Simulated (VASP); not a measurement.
## Ag: relaxation of cell and atoms with PBE

Ag:

```
Ag
1.0
     0.00000    2.07380    2.07380
     2.07380    0.00000    2.07380
     2.07380    2.07380    0.00000
Ag
1
Direct
  0.50000 0.50000 0.50000
```

| Property | Result |
| --- | --- |
| Program | VASP 6.6.1 |
| Task | relaxation of cell and atoms |
| Functional | PBE |
| Potentials or basis | VASP PAW PBE potentials, release 64 (Ag) |
| Cutoff | 500 eV |
| k mesh | 24 × 24 × 24 |
| Occupations | fermi-dirac, width 0.15 eV |
| Spin | no spin polarisation |
| Dipole correction | no |
| Further INCAR settings | ALGO = Normal; EDIFF = 1e-07; IBRION = 2; EDIFFG = -0.001; NSW = 80; ISIF = 3 |

- Relaxed volume: 17.83 Å³/atom
- Relaxed cell: a = 2.932 Å, b = 2.932 Å, c = 2.932 Å, α = 60.00°, β = 60.00°, γ = 60.00°
- Space group after relaxing (to 0.1 Å): Fm-3m (No. 225)
- Energy gained by relaxing: 0.0 meV/atom
- Ionic steps: 2
- Pressure after relaxing: 0.0 GPa
- Band gap on the k mesh: zero (an odd number of electrons rules out a gap without spin polarisation)

Final structure:
```
CELL_PARAMETERS angstrom
0.00000 2.07355 2.07355
2.07355 0.00000 2.07355
2.07355 2.07355 0.00000
ATOMIC_POSITIONS crystal
Ag 0.50000 0.50000 0.50000
```

Levels at points of the mesh, in eV from the Fermi level:
| k point | band 2 | band 3 | band 4 | band 5 | band 6 | band 7 | band 8 | band 9 |
| --- | --- | --- | --- | --- | --- | --- | --- | --- |
| (0.00, 0.00, 0.00) | -4.69 | -4.69 | -4.69 | -3.73 | -3.73 | 15.88 | 19.20 | 19.20 |
| (0.50, 0.00, 0.00) | -4.71 | -4.71 | -3.00 | -3.00 | -0.32 | 3.32 | 15.11 | 17.37 |
| (0.50, 0.50, 0.00) | -6.07 | -3.03 | -2.81 | -2.81 | 1.61 | 6.36 | 10.40 | 10.40 |

It took 2 min on 1 thread of Intel Xeon 8259CL (shared host), peak memory 0.2 GiB.
